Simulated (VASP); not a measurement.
# Mo4C in VASP: notebook

The runs below take Mo4C through single point, with PBEsol.

Everything below comes from runs of VASP 6.6.1. Logs are shortened: lines on timing, memory, paths and dates and some standing lists are left out, and cuts for length are marked.

## (1) The cell of the first run

The cell holds a slab with vacuum, 5 atoms: a = 3.129 Å, b = 3.129 Å, c = 20.043 Å, α = 90.00°, β = 90.00°, γ = 90.00°.

## (2) Single point, PBEsol

The input, INCAR:

```
ALGO     = Normal         # electronic algorithm
DIPOL    = 0.5 0.5 0.356
EDIFF    = 1E-7           # SCF threshold, eV
ENCUT    = 520            # plane-wave cutoff, eV
GGA      = PS             # functional
IDIPOL   = 3            
ISIF     = 2              # what is computed and relaxed
ISMEAR   = 0              # smearing method
LASPH    = T              # aspherical terms in the spheres
LCHARG   = F              # write CHGCAR
LDIPOL   = T            
LREAL    = F              # projectors in reciprocal space
LWAVE    = F              # write WAVECAR
NBANDS   = 38             # bands
NELM     = 60             # most SCF steps
PREC     = Accurate       # precision mode
SIGMA    = 0.1            # smearing width, eV
```

The input, KPOINTS:

```
k-points
0
Gamma
  9 9 1
```

The input, POSCAR:

```
Mo4C
1.0
    3.1294301618      0.0000000000      0.0000000000
    0.0000000000      3.1294301618      0.0000000000
    0.0000000000      0.0000000000     20.0433475010
Mo C
4 1
Direct
    0.5000000000      0.5000000000      0.1995674625
    0.0000000000      0.0000000000      0.2776340170
    0.5000000000      0.5000000000      0.3579998479
    0.0000000000      0.0000000000      0.4262435454
    0.0000000000      0.0000000000      0.5170829946
```

Potentials or basis: VASP PAW PBE potentials, release 64 (Mo_sv, C).

The run is started by

```
cat potpaw_PBE.64/Mo_sv/POTCAR potpaw_PBE.64/C/POTCAR > POTCAR
mpirun -np 1 vasp_std > vasp.out
```

OUTCAR:

```text
EDIFF = 1E-7
   ENCUT = 520
   GGA = PS
   ISIF = 2
   ISMEAR = 0
   LASPH = T
   LREAL = F
   NELM = 60
   PREC = Accurate

 ion  position               nearest neighbor table
   1  0.500  0.500  0.200-   2 2.71   2 2.71   2 2.71   2 2.71   3 3.18
   2  0.000  0.000  0.278-   1 2.71   1 2.71   1 2.71   1 2.71   3 2.74   3 2.74   3 2.74   3 2.74
                             4 2.98
   3  0.500  0.500  0.358-   4 2.60   4 2.60   4 2.60   4 2.60   2 2.74   2 2.74   2 2.74   2 2.74
                             1 3.18
   4  0.000  0.000  0.426-   5 1.82   3 2.60   3 2.60   3 2.60   3 2.60   2 2.98
   5  0.000  0.000  0.517-   4 1.82

  LATTYP: Found a simple tetragonal cell.
 ALAT       =     3.1294301618
 C/A-ratio  =     6.4047914364

  Lattice vectors:

 A1 = (   3.1294301618,   0.0000000000,   0.0000000000)
 A2 = (   0.0000000000,   3.1294301618,   0.0000000000)
 A3 = (   0.0000000000,   0.0000000000,  20.0433475010)

Analysis of symmetry for initial positions (statically):
=====================================================================
 Subroutine PRICEL returns:
 Original cell was already a primitive cell.

 Routine SETGRP: Setting up the symmetry group for a
 simple tetragonal supercell.

 Subroutine GETGRP returns: Found  8 space group operations
 (whereof  8 operations were pure point group operations)
 out of a pool of 16 trial point group operations.

The static configuration has the point symmetry C_4v.

Analysis of symmetry for dynamics (positions and initial velocities):
=====================================================================
 Subroutine PRICEL returns:
 Original cell was already a primitive cell.

 Routine SETGRP: Setting up the symmetry group for a
 simple tetragonal supercell.

 Subroutine GETGRP returns: Found  8 space group operations
 (whereof  8 operations were pure point group operations)
 out of a pool of 16 trial point group operations.

The dynamic configuration has the point symmetry C_4v.

 Subroutine INISYM returns: Found  8 space group operations
 (whereof  8 operations are pure point group operations),
 and found     1 'primitive' translations

----------------------------------------------------------------------------------------

                                     Primitive cell

  volume of cell :     196.2912

  direct lattice vectors                    reciprocal lattice vectors
     3.129430162  0.000000000  0.000000000     0.319546994  0.000000000  0.000000000
     0.000000000  3.129430162  0.000000000     0.000000000  0.319546994  0.000000000
     0.000000000  0.000000000 20.043347501     0.000000000  0.000000000  0.049891866

  length of vectors
     3.129430162  3.129430162 20.043347501     0.319546994  0.319546994  0.049891866

  position of ions in fractional coordinates (direct lattice)
     0.500000000  0.500000000  0.199567462
     0.000000000  0.000000000  0.277634017
     0.500000000  0.500000000  0.357999848
     0.000000000  0.000000000  0.426243545
     0.000000000  0.000000000  0.517082995

  ion indices of the primitive-cell ions
   primitive index   ion index
                 1           1
                 2           2
                 3           3
                 4           4
                 5           5

----------------------------------------------------------------------------------------

 KPOINTS: k-points

Automatic generation of k-mesh.
 Grid dimensions read from file:
 generate k-points for:    9    9    1

 Generating k-lattice:

  Cartesian coordinates                     Fractional coordinates (reciprocal lattice)
     0.035505222  0.000000000  0.000000000     0.111111111  0.000000000  0.000000000
     0.000000000  0.035505222  0.000000000     0.000000000  0.111111111  0.000000000
     0.000000000  0.000000000  0.049891866     0.000000000  0.000000000  1.000000000

  Length of vectors
     0.035505222  0.035505222  0.049891866

  Shift w.r.t. Gamma in fractional coordinates (k-lattice)
     0.000000000  0.000000000  0.000000000

 Subroutine IBZKPT returns following result:
 ===========================================

 Found     15 irreducible k-points:

 Following reciprocal coordinates:
            Coordinates               Weight
  0.000000  0.000000  0.000000      1.000000
  0.111111  0.000000  0.000000      4.000000
  0.222222  0.000000  0.000000      4.000000
  0.333333  0.000000  0.000000      4.000000
  0.444444  0.000000  0.000000      4.000000
  0.111111  0.111111  0.000000      4.000000
  0.222222  0.111111  0.000000      8.000000
  0.333333  0.111111  0.000000      8.000000
  0.444444  0.111111  0.000000      8.000000
  0.222222  0.222222  0.000000      4.000000
  0.333333  0.222222  0.000000      8.000000
  0.444444  0.222222  0.000000      8.000000
  0.333333  0.333333  0.000000      4.000000
  0.444444  0.333333  0.000000      8.000000
  0.444444  0.444444  0.000000      4.000000
   k-points           NKPTS =     15   k-points in BZ     NKDIM =     15   number of bands    NBANDS=     38
   number of dos      NEDOS =    301   number of ions     NIONS =      5
   total plane-waves  NPLWV =  86400
   dimension x,y,z NGX =    24 NGY =   24 NGZ =  150
   dimension x,y,z NGXF=    48 NGYF=   48 NGZF=  300
   ions per type =               4   1
   NGX,Y,Z   is equivalent  to a cutoff of  12.75, 12.75, 12.44 a.u.
   NGXF,Y,Z  is equivalent  to a cutoff of  25.50, 25.50, 24.88 a.u.
 SYSTEM =  unknown system
   PREC   = accura    normal or accurate (medium, high low for compatibility)
   ISTART =      0    job   : 0-new  1-cont  2-samecut
   ICHARG =      2    charge: 1-file 2-atom 10-const
   ISPIN  =      1    spin polarized calculation?
   LNONCOLLINEAR =      F non collinear calculations
   LSORBIT =      F    spin-orbit coupling
   LASPH  =      T    aspherical Exc in radial PAW
   ENCUT  =  520.0 eV  38.22 Ry    6.18 a.u.   5.82  5.82 37.27*2*pi/ulx,y,z
   NELM   =     60;   NELMIN=  2; NELMDL= -5     # of ELM steps
   EDIFF  = 0.1E-06   stopping-criterion for ELM
   LREAL  =      F    real-space projection
   EDIFFG = 0.1E-05   stopping-criterion for IOM
   NSW    =      0    number of steps for IOM
   IBRION =     -1    ionic relax: 0-MD 1-quasi-New 2-CG
   NFREE  =      0    steps in history (QN), initial steepest desc. (CG)
   ISIF   =      2    stress and relaxation
   ISYM   =      2    0-nonsym 1-usesym 2-fastsym
   POTIM  = 0.5000    time-step for ionic-motion
   TEBEG  =    0.0;   TEEND  =   0.0 temperature during run
   PSTRESS=    0.0 pullay stress
   NELECT =      60.0000    total number of electrons
   NUPDOWN=      -1.0000    fix difference up-down
   EMIN   =  10.00;   EMAX   =-10.00  energy-range for DOS
   EFERMI =   0.00;   METHOD = LEGACY
   ISMEAR =     0;   SIGMA  =   0.10  broadening in eV -4-tet -1-fermi 0-gaus
   EFERMI_NEDOS =   21; number of points for ismear=-14 and -15
   IALGO  =     38    algorithm
   IMIX   =      4    mixing-type and parameters
     AMIX     =   0.40;   BMIX     =  1.00
     AMIX_MAG =   1.60;   BMIX_MAG =  1.00
  volume/ion in A,a.u.               =      39.26       264.93
  Fermi-wavevector in a.u.,A,eV,Ry     =   1.102787  2.083965 16.546579  1.216139
  Thomas-Fermi vector in A             =   2.239235
   LORBIT       =      0    0 simple, 1 ext, 2 COOP (PROOUT), +10 PAW based schemes
   GGA     = PS    functional components
   LHFCALC =     F    Hartree Fock is set to
   AEXX    =    0.0000 exact exchange contribution
   IVDW    =     0    specifies the selected vdW correction
   LEPSILON=     F    determine dielectric tensor
   LRPA    =     F    only Hartree local field effects (RPA)
 non-spin polarized calculation
 Gauss-broadening in eV      SIGMA  =   0.10
  energy-cutoff  :      520.00
  volume of cell :      196.29
 maximum number of plane-waves:      5322
 NGX is ok and might be reduce to    24

 dipolmoment           0.000000      0.000000     -0.026759 electrons x Angstroem

 number of electron      59.9999998 magnetization

 dipolmoment           0.000000      0.000000      0.155213 electrons x Angstroem

 Free energy of the ion-electron system (eV)
  ---------------------------------------------------
  ext. energy  EPLUGINS =         0.00000000
  ---------------------------------------------------
  free energy    TOTEN  =       -48.34071151 eV

  energy without entropy =      -48.30141331  energy(sigma->0) =      -48.32106241

 E-fermi :   0.6220     XC(G=0):  -5.9191

 val. band max:        0.6017526823   @ k =   0.1111   0.0000   0.0000
 cond. band min:       0.6317130081   @ k =   0.2222   0.1111   0.0000
 fundamental gap:      0.0299603258
 Fermi energy:         0.6219656057

 k-point     1 :       0.0000    0.0000    0.0000
  band No.  band energies     occupation
      1     -60.2267      2.00000
      2     -60.0243      2.00000
      3     -59.8660      2.00000
      4     -59.2774      2.00000
      5     -34.5448      2.00000
      6     -34.4510      2.00000
[... 30 lines left out ...]
     37       2.9979      0.00000
     38       3.0990      0.00000

 k-point     2 :       0.1111    0.0000    0.0000
  band No.  band energies     occupation
      1     -60.2135      2.00000
      2     -60.0190      2.00000
      3     -59.8712      2.00000
      4     -59.2807      2.00000
      5     -34.5906      2.00000
      6     -34.5104      2.00000
[... 30 lines left out ...]
     37       2.6455      0.00000
     38       2.9523      0.00000

 k-point     3 :       0.2222    0.0000    0.0000
  band No.  band energies     occupation
      1     -60.1772      2.00000
      2     -60.0063      2.00000
      3     -59.8866      2.00000
      4     -59.2891      2.00000
      5     -34.7048      2.00000
      6     -34.6229      2.00000
[... 30 lines left out ...]
     37       2.7004      0.00000
[... 412 lines left out ...]
 k-point    14 :       0.4444    0.3333    0.0000
  band No.  band energies     occupation
      1     -60.0554      2.00000
      2     -59.9847      2.00000
      3     -59.9114      2.00000
      4     -59.2895      2.00000
      5     -34.8291      2.00000
      6     -34.7882      2.00000
[... 30 lines left out ...]
     37       3.4314      0.00000
     38       3.6163      0.00000

 k-point    15 :       0.4444    0.4444    0.0000
  band No.  band energies     occupation
      1     -60.0483      2.00000
      2     -59.9803      2.00000
      3     -59.9072      2.00000
      4     -59.2847      2.00000
      5     -34.8779      2.00000
      6     -34.8648      2.00000
[... 30 lines left out ...]
     37       3.4412      0.00000
     38       3.7428      0.00000

------------------------ aborting loop because EDIFF is reached ----------------------------------------

 vacuum level on the upper side and lower side of the slab       (xc-potential included)         1.298        -1.560

  FORCE on cell =-STRESS in cart. coord.  units (eV):
  Direction    XX          YY          ZZ          XY          YZ          ZX
  --------------------------------------------------------------------------------------
  -------------------------------------------------------------------------------------
  Total       -3.5176516     -3.5176516     -0.6496210      0.0000000     -0.0000000      0.0000000
  in kB      -28.7119455    -28.7119455     -5.3023676      0.0000000     -0.0000000      0.0000000
  external PRESSURE =     -20.9087529 kB  Pullay stress =       0.0000000 kB

 VOLUME and BASIS-vectors are now :
 -----------------------------------------------------------------------------
  energy-cutoff  :      520.00
  volume of cell :      196.29
      direct lattice vectors                 reciprocal lattice vectors
     3.129430162  0.000000000  0.000000000     0.319546994  0.000000000  0.000000000
     0.000000000  3.129430162  0.000000000     0.000000000  0.319546994  0.000000000
     0.000000000  0.000000000 20.043347501     0.000000000  0.000000000  0.049891866

 POSITION                                       TOTAL-FORCE (eV/Angst)
 -----------------------------------------------------------------------------------
      1.56472      1.56472      4.00000         0.000000     -0.000000      2.062739
      0.00000      0.00000      5.56472         0.000000      0.000000     -2.160245
      1.56472      1.56472      7.17552         0.000000      0.000000     -1.604362
      0.00000      0.00000      8.54335        -0.000000      0.000000      1.642069
      0.00000      0.00000     10.36407         0.000000      0.000000      0.059799
 -----------------------------------------------------------------------------------
    total drift:                                0.000000      0.000000      0.000096

  FREE ENERGIE OF THE ION-ELECTRON SYSTEM (eV)
  ---------------------------------------------------
  free  energy   TOTEN  =       -48.3407115143 eV

  energy  without entropy=      -48.3014133083  energy(sigma->0) =      -48.32106241

 vacuum level on the upper side and lower side of the slab         7.331         4.403
```

Run time: 4.5 min. Hardware: 1 thread of Intel Xeon Platinum 8175M at 2.50GHz (Skylake/Cascade Lake), shared host; peak memory 0.31 GiB.

What came out:

```yaml
Free_energy: -48.3407 eV
Largest_force: 2.160 eV/Å
Band_gap_on_the_k_mesh: zero (bands 30 and 31 overlap by 0.34 eV)
```

Forces in eV/Å, atoms in the order of the input:
```
Mo   0.000  0.000  2.063
Mo   0.000  0.000 -2.160
Mo   0.000  0.000 -1.604
Mo   0.000  0.000  1.642
C    0.000  0.000  0.060
```

Levels at points of the mesh, in eV from the Fermi level:
| k point | band 26 | band 27 | band 28 | band 29 | band 30 | band 31 | band 32 | band 33 | band 34 | band 35 |
| --- | --- | --- | --- | --- | --- | --- | --- | --- | --- | --- |
| (0.00, 0.00, 0.00) | -0.88 | -0.75 | -0.75 | -0.69 | -0.54 | -0.08 | 0.45 | 0.45 | 0.53 | 1.41 |

Caveat: the PAW data sets were made with another functional, which shifts forces and pressure a little.

(Continued in part 2 of 2.)

The gap in the log of VASP goes by the Fermi energy; the results here count the filled bands.